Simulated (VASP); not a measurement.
# KF (Fmmm) in VASP: further runs

Runs on KF. Level: PBE. Tasks: single point.

All numbers are computed with VASP 6.6.1; they aren't measurements. Logs are shortened: lines on timing, memory, paths and dates and some standing lists are left out, and cuts for length are marked.

**1. The cell of the first run**

Symmetry: Fmmm, No. 69, orthorhombic system. Conventional cell: a = 5.326 Å, b = 5.421 Å, c = 5.624 Å, α = 90.00°, β = 90.00°, γ = 90.00°. Within 3.5 Å of K (site symmetry mmm) lie 6 F at 2.66 to 2.81 Å. F (site symmetry mmm) has 6 K at 2.66 to 2.81 Å within 3.5 Å.

**2. Single point, PBE (normal strain along x -0.0175, normal strain along z +0.0375)**

The input, INCAR:

```
PREC = Accurate ; ENCUT = 520
EDIFF = 1E-7 ; ISMEAR = 0
SIGMA = 0.05 ; LREAL = F
LASPH = T ; NELM = 100
ALGO = Normal ; ISIF = 2
LWAVE = F ; LCHARG = F
GGA = PE ; NBANDS = 15
```

The input, KPOINTS:

```
Automatic mesh
0
Gamma
  8 8 8
```

The input, POSCAR:

```
KF
1.0
    0.0000000000      2.7105354767      2.8121805571
    2.6631011059      0.0000000000      2.8121805571
    2.6631011059      2.7105354767      0.0000000000
K F
1 1
Direct
    0.0000000000      0.0000000000      0.0000000000
    0.5000000000      0.5000000000      0.5000000000
```

Potentials or basis: VASP PAW PBE potentials, release 64 (K_sv, F).

The run is started by

```bash
$ cat potpaw_PBE.64/K_sv/POTCAR potpaw_PBE.64/F/POTCAR > POTCAR
$ mpirun -np 1 vasp_std > vasp.out
```

OUTCAR:

```text
PREC = Accurate
   ENCUT = 520
   EDIFF = 1E-7
   ISMEAR = 0
   LREAL = F
   LASPH = T
   NELM = 100
   ISIF = 2
   GGA = PE

 ion  position               nearest neighbor table
   1  0.000  0.000  0.000-   2 2.66   2 2.66   2 2.71   2 2.71   2 2.81   2 2.81
   2  0.500  0.500  0.500-   1 2.66   1 2.66   1 2.71   1 2.71   1 2.81   1 2.81

  LATTYP: Found a face centered orthorhombic cell.
 ALAT       =     5.3262022118
 B/A-ratio  =     1.0178117048
 C/A-ratio  =     1.0559796438

  Lattice vectors:

 A1 = (   0.0000000000,   2.7105354767,   2.8121805571)
 A2 = (   2.6631011059,   0.0000000000,   2.8121805571)
 A3 = (   2.6631011059,   2.7105354767,   0.0000000000)

Analysis of symmetry for initial positions (statically):
=====================================================================
 Subroutine PRICEL returns:
 Original cell was already a primitive cell.

 Routine SETGRP: Setting up the symmetry group for a
 face centered orthorhombic supercell.

 Subroutine GETGRP returns: Found  8 space group operations
 (whereof  8 operations were pure point group operations)
 out of a pool of  8 trial point group operations.

The static configuration has the point symmetry D_2h.

Analysis of symmetry for dynamics (positions and initial velocities):
=====================================================================
 Subroutine PRICEL returns:
 Original cell was already a primitive cell.

 Routine SETGRP: Setting up the symmetry group for a
 face centered orthorhombic supercell.

 Subroutine GETGRP returns: Found  8 space group operations
 (whereof  8 operations were pure point group operations)
 out of a pool of  8 trial point group operations.

The dynamic configuration has the point symmetry D_2h.

 Subroutine INISYM returns: Found  8 space group operations
 (whereof  8 operations are pure point group operations),
 and found     1 'primitive' translations

----------------------------------------------------------------------------------------

                                     Primitive cell

  volume of cell :      40.5991

  direct lattice vectors                    reciprocal lattice vectors
     0.000000000  2.710535477  2.812180557    -0.187751039  0.184465396  0.177797972
     2.663101106  0.000000000  2.812180557     0.187751039 -0.184465396  0.177797972
     2.663101106  2.710535477  0.000000000     0.187751039  0.184465396 -0.177797972

  length of vectors
     3.905811319  3.873043633  3.799882902     0.317631947  0.317631947  0.317631947

  position of ions in fractional coordinates (direct lattice)
     0.000000000  0.000000000  0.000000000
     0.500000000  0.500000000  0.500000000

  ion indices of the primitive-cell ions
   primitive index   ion index
                 1           1
                 2           2

----------------------------------------------------------------------------------------

 KPOINTS: Automatic mesh

Automatic generation of k-mesh.
 Grid dimensions read from file:
 generate k-points for:    8    8    8

 Generating k-lattice:

  Cartesian coordinates                     Fractional coordinates (reciprocal lattice)
    -0.023468880  0.023058174  0.022224747     0.125000000  0.000000000  0.000000000
     0.023468880 -0.023058174  0.022224747     0.000000000  0.125000000  0.000000000
     0.023468880  0.023058174 -0.022224747     0.000000000  0.000000000  0.125000000

  Length of vectors
     0.039703993  0.039703993  0.039703993

  Shift w.r.t. Gamma in fractional coordinates (k-lattice)
     0.000000000  0.000000000  0.000000000

 Subroutine IBZKPT returns following result:
 ===========================================

 Found     95 irreducible k-points:

 Following reciprocal coordinates:
            Coordinates               Weight
  0.000000  0.000000  0.000000      1.000000
  0.125000 -0.000000  0.000000      8.000000
  0.250000 -0.000000  0.000000      8.000000
  0.375000 -0.000000 -0.000000      8.000000
  0.500000 -0.000000  0.000000      4.000000
  0.125000  0.125000  0.000000      2.000000
[... 16 lines left out ...]
  0.250000 -0.000000  0.125000      8.000000
  0.375000  0.000000  0.125000      8.000000
 [... further k-points ...]
   k-points           NKPTS =     95   k-points in BZ     NKDIM =     95   number of bands    NBANDS=     15
   number of dos      NEDOS =    301   number of ions     NIONS =      2
   total plane-waves  NPLWV =  25200
   dimension x,y,z NGX =    30 NGY =   30 NGZ =   28
   dimension x,y,z NGXF=    60 NGYF=   60 NGZF=   56
   ions per type =               1   1
   NGX,Y,Z   is equivalent  to a cutoff of  12.77, 12.88, 12.25 a.u.
   NGXF,Y,Z  is equivalent  to a cutoff of  25.54, 25.75, 24.50 a.u.
 SYSTEM =  unknown system
   PREC   = accura    normal or accurate (medium, high low for compatibility)
   ISTART =      0    job   : 0-new  1-cont  2-samecut
   ICHARG =      2    charge: 1-file 2-atom 10-const
   ISPIN  =      1    spin polarized calculation?
   LNONCOLLINEAR =      F non collinear calculations
   LSORBIT =      F    spin-orbit coupling
   LASPH  =      T    aspherical Exc in radial PAW
   ENCUT  =  520.0 eV  38.22 Ry    6.18 a.u.   7.26  7.20  7.07*2*pi/ulx,y,z
   NELM   =    100;   NELMIN=  2; NELMDL= -5     # of ELM steps
   EDIFF  = 0.1E-06   stopping-criterion for ELM
   LREAL  =      F    real-space projection
   EDIFFG = 0.1E-05   stopping-criterion for IOM
   NSW    =      0    number of steps for IOM
   IBRION =     -1    ionic relax: 0-MD 1-quasi-New 2-CG
   NFREE  =      0    steps in history (QN), initial steepest desc. (CG)
   ISIF   =      2    stress and relaxation
   ISYM   =      2    0-nonsym 1-usesym 2-fastsym
   POTIM  = 0.5000    time-step for ionic-motion
   TEBEG  =    0.0;   TEEND  =   0.0 temperature during run
   PSTRESS=    0.0 pullay stress
   NELECT =      16.0000    total number of electrons
   NUPDOWN=      -1.0000    fix difference up-down
   EMIN   =  10.00;   EMAX   =-10.00  energy-range for DOS
   EFERMI =   0.00;   METHOD = LEGACY
   ISMEAR =     0;   SIGMA  =   0.05  broadening in eV -4-tet -1-fermi 0-gaus
   EFERMI_NEDOS =   21; number of points for ismear=-14 and -15
   IALGO  =     38    algorithm
   IMIX   =      4    mixing-type and parameters
     AMIX     =   0.40;   BMIX     =  1.00
     AMIX_MAG =   1.60;   BMIX_MAG =  1.00
  volume/ion in A,a.u.               =      20.30       136.99
  Fermi-wavevector in a.u.,A,eV,Ry     =   1.200262  2.268167 19.600956  1.440630
  Thomas-Fermi vector in A             =   2.336103
   LORBIT       =      0    0 simple, 1 ext, 2 COOP (PROOUT), +10 PAW based schemes
   GGA     = PE    functional components
   LHFCALC =     F    Hartree Fock is set to
   AEXX    =    0.0000 exact exchange contribution
   IVDW    =     0    specifies the selected vdW correction
   LEPSILON=     F    determine dielectric tensor
   LRPA    =     F    only Hartree local field effects (RPA)
 non-spin polarized calculation
 Gauss-broadening in eV      SIGMA  =   0.05
  energy-cutoff  :      520.00
  volume of cell :       40.60
 maximum number of plane-waves:      1122
 NGX is ok and might be reduce to    30

 number of electron      15.9999997 magnetization

 Free energy of the ion-electron system (eV)
  ---------------------------------------------------
  ext. energy  EPLUGINS =         0.00000000
  ---------------------------------------------------
  free energy    TOTEN  =        -8.29107021 eV

  energy without entropy =       -8.29107021  energy(sigma->0) =       -8.29107021

 E-fermi :  -2.6386     XC(G=0):  -8.1225

 val. band max:       -2.9338341736   @ k =   0.0000   0.0000   0.0000
 cond. band min:       2.8797373847   @ k =   0.0000   0.0000   0.0000
 fundamental gap:      5.8135715584
 Fermi energy:        -2.6385692334

 k-point     1 :       0.0000    0.0000    0.0000
  band No.  band energies     occupation
      1     -29.2705      2.00000
      2     -21.5887      2.00000
      3     -12.5783      2.00000
      4     -12.5572      2.00000
      5     -12.5532      2.00000
      6      -2.9926      2.00000
      7      -2.9578      2.00000
      8      -2.9338      2.00000
      9       2.8797      0.00000
     10       7.3881      0.00000
     11       7.5895      0.00000
     12       7.6804      0.00000
     13       8.9266      0.00000
     14       9.3639      0.00000
     15      13.5827      0.00000

 k-point     2 :       0.1250   -0.0000    0.0000
  band No.  band energies     occupation
      1     -29.2602      2.00000
      2     -21.5975      2.00000
      3     -12.6042      2.00000
      4     -12.5724      2.00000
      5     -12.5563      2.00000
      6      -3.0932      2.00000
      7      -3.0190      2.00000
      8      -2.9928      2.00000
      9       3.2888      0.00000
     10       7.2888      0.00000
     11       7.6795      0.00000
     12       7.8341      0.00000
     13       9.0578      0.00000
     14       9.4885      0.00000
     15      14.2847      0.00000

 k-point     3 :       0.2500   -0.0000    0.0000
  band No.  band energies     occupation
      1     -29.2351      2.00000
      2     -21.6197      2.00000
      3     -12.6856      2.00000
      4     -12.5929      2.00000
      5     -12.5601      2.00000
      6      -3.3632      2.00000
      7      -3.1222      2.00000
      8      -3.1109      2.00000
      9       4.3224      0.00000
     10       6.9420      0.00000
     11       8.1381      0.00000
     12       8.3157      0.00000
     13       9.4938      0.00000
     14       9.8683      0.00000
     15      15.0562      0.00000

 k-point     4 :       0.3750   -0.0000   -0.0000
  band No.  band energies     occupation
      1     -29.2098      2.00000
      2     -21.6421      2.00000
      3     -12.7685      2.00000
      4     -12.6108      2.00000
      5     -12.5637      2.00000
      6      -3.6005      2.00000
      7      -3.2248      2.00000
      8      -3.2201      2.00000
      9       5.4381      0.00000
     10       6.9155      0.00000
     11       8.5467      0.00000
     12       8.7928      0.00000
     13      10.3050      0.00000
     14      10.5148      0.00000
     15      13.4554      0.00000
[... 307 lines left out ...]
 k-point    22 :       0.1250    0.0000    0.1250
  band No.  band energies     occupation
      1     -29.2565      2.00000
      2     -21.5994      2.00000
      3     -12.5997      2.00000
      4     -12.5835      2.00000
      5     -12.5732      2.00000
      6      -3.1798      2.00000
      7      -3.0125      2.00000
      8      -2.9525      2.00000
      9       3.4015      0.00000
     10       7.0534      0.00000
     11       7.7883      0.00000
     12       8.0322      0.00000
     13       9.1130      0.00000
     14       9.4838      0.00000
     15      14.5361      0.00000

 k-point    23 :       0.2500   -0.0000    0.1250
  band No.  band energies     occupation
      1     -29.2365      2.00000
      2     -21.6136      2.00000
      3     -12.6616      2.00000
      4     -12.6160      2.00000
      5     -12.5865      2.00000
      6      -3.3599      2.00000
      7      -3.0764      2.00000
      8      -3.0250      2.00000
      9       4.1861      0.00000
     10       6.6598      0.00000
     11       8.2600      0.00000
     12       8.4421      0.00000
     13       9.4120      0.00000
     14       9.7063      0.00000
     15      15.4502      0.00000

 k-point    24 :       0.3750    0.0000    0.1250
  band No.  band energies     occupation
      1     -29.2117      2.00000
      2     -21.6317      2.00000
      3     -12.7536      2.00000
      4     -12.6352      2.00000
      5     -12.6031      2.00000
      6      -3.5114      2.00000
      7      -3.1934      2.00000
      8      -3.1405      2.00000
      9       5.2968      0.00000
     10       6.5624      0.00000
     11       8.6013      0.00000
     12       8.8441      0.00000
     13      10.0794      0.00000
     14      10.3140      0.00000
     15      13.8252      0.00000

 [... further k-points ...]

------------------------ aborting loop because EDIFF is reached ----------------------------------------

  FORCE on cell =-STRESS in cart. coord.  units (eV):
  Direction    XX          YY          ZZ          XY          YZ          ZX
  --------------------------------------------------------------------------------------
  -------------------------------------------------------------------------------------
  Total        0.1670369     -0.0558663     -0.3906191      0.0000000      0.0000000      0.0000000
  in kB        6.5918468     -2.2046765    -15.4151625      0.0000000      0.0000000      0.0000000
  external PRESSURE =      -3.6759974 kB  Pullay stress =       0.0000000 kB

 VOLUME and BASIS-vectors are now :
 -----------------------------------------------------------------------------
  energy-cutoff  :      520.00
  volume of cell :       40.60
      direct lattice vectors                 reciprocal lattice vectors
     0.000000000  2.710535477  2.812180557    -0.187751039  0.184465396  0.177797972
     2.663101106  0.000000000  2.812180557     0.187751039 -0.184465396  0.177797972
     2.663101106  2.710535477  0.000000000     0.187751039  0.184465396 -0.177797972

 POSITION                                       TOTAL-FORCE (eV/Angst)
 -----------------------------------------------------------------------------------
      0.00000      0.00000      0.00000        -0.000000     -0.000000     -0.000000
      2.66310      2.71054      2.81218         0.000000      0.000000      0.000000
 -----------------------------------------------------------------------------------
    total drift:                                0.000000      0.000000      0.000000

  FREE ENERGIE OF THE ION-ELECTRON SYSTEM (eV)
  ---------------------------------------------------
  free  energy   TOTEN  =        -8.2910702087 eV

  energy  without entropy=       -8.2910702087  energy(sigma->0) =       -8.29107021
```

Run time: 93 s. Hardware: 1 thread of Oxide Virtual Turin-like, shared host; peak memory 0.17 GiB.

Results:

```
Free energy            : -8.2911 eV
Pressure               : -0.4 GPa
Band gap on the k mesh : 5.81 eV
```

Levels at points of the mesh, in eV from the valence-band top:
```tsv
k point	band 6	band 7	band 8	band 9	band 10	band 11
(0.00, 0.00, 0.00)	-0.06	-0.02	0.00	5.81	10.32	10.52
(0.50, 0.00, 0.00)	-0.76	-0.34	-0.33	8.77	10.12	11.62
(0.50, 0.50, 0.00)	-0.32	-0.08	-0.06	8.22	9.92	11.01
(0.50, 0.00, 0.50)	-0.25	-0.13	-0.07	8.11	9.93	11.35
(0.00, 0.50, 0.50)	-0.21	-0.13	-0.10	8.04	9.96	11.51
```

Caveat: the cell differs from its parent crystal (normal strain along x -0.0175, normal strain along z +0.0375).

**3. Single point, PBE (normal strain along x +0.0700, normal strain along z -0.0375)**

The input, INCAR:

```
SYSTEM = KF
PREC     = Accurate       ! precision mode
ENCUT    = 520            ! plane-wave cutoff, eV
EDIFF    = 1E-6           ! SCF threshold, eV
ISMEAR   = 0              ! smearing method
SIGMA    = 0.05           ! smearing width, eV
LREAL    = .False.        ! projectors in reciprocal space
LASPH    = .True.         ! aspherical terms in the spheres
NELM     = 100            ! most SCF steps
ALGO     = Normal         ! electronic algorithm
ISIF     = 2              ! what is computed and relaxed
LWAVE    = .False.        ! write WAVECAR
LCHARG   = .False.        ! write CHGCAR
GGA      = PE             ! functional
NBANDS   = 15             ! bands
```

The input, KPOINTS:

```
Automatic mesh
0
Gamma
  8 8 8
  0 0 0
```

The input, POSCAR:

```
KF
1.0
    0.0000000000      2.7105354767      2.6088903963
    2.9002729601      0.0000000000      2.6088903963
    2.9002729601      2.7105354767      0.0000000000
K F
1 1
Direct
    0.0000000000      0.0000000000      0.0000000000
    0.5000000000      0.5000000000      0.5000000000
```

Potentials or basis: VASP PAW PBE potentials, release 64 (K_sv, F).

The run is started by

```bash
$ cat potpaw_PBE.64/K_sv/POTCAR potpaw_PBE.64/F/POTCAR > POTCAR
$ mpirun -np 1 vasp_std > vasp.out
```

Run time: 84 s. Hardware: 1 thread of Oxide Virtual Turin-like, shared host; peak memory 0.16 GiB.

Results (log left out):

```
Free energy            : -8.2699 eV
Pressure               : -0.2 GPa
Band gap on the k mesh : 5.71 eV
```

Stress tensor (GPa, compression positive):
```
-2.25  0.00  0.00
 0.00 -0.26  0.00
 0.00  0.00  1.86
```

Levels at points of the mesh, in eV from the valence-band top:
```tsv
k point	band 5	band 6	band 7	band 8	band 9	band 10	band 11	band 12
(0.00, 0.00, 0.00)	-9.66	-0.11	-0.06	0.00	5.71	10.15	10.52	10.71
(0.50, 0.00, 0.00)	-9.64	-0.79	-0.38	-0.36	8.68	10.00	11.46	11.99
(0.50, 0.50, 0.00)	-9.87	-0.19	-0.19	-0.14	7.93	9.93	11.62	13.15
(0.50, 0.00, 0.50)	-9.83	-0.28	-0.18	-0.06	8.10	9.84	11.26	13.14
(0.00, 0.50, 0.50)	-9.78	-0.40	-0.11	-0.05	8.29	9.85	10.64	13.24
```

Caveat: the cell differs from its parent crystal (normal strain along x +0.0700, normal strain along z -0.0375). A k mesh can miss the band edges.

(Part 1 of 2 ends here.)
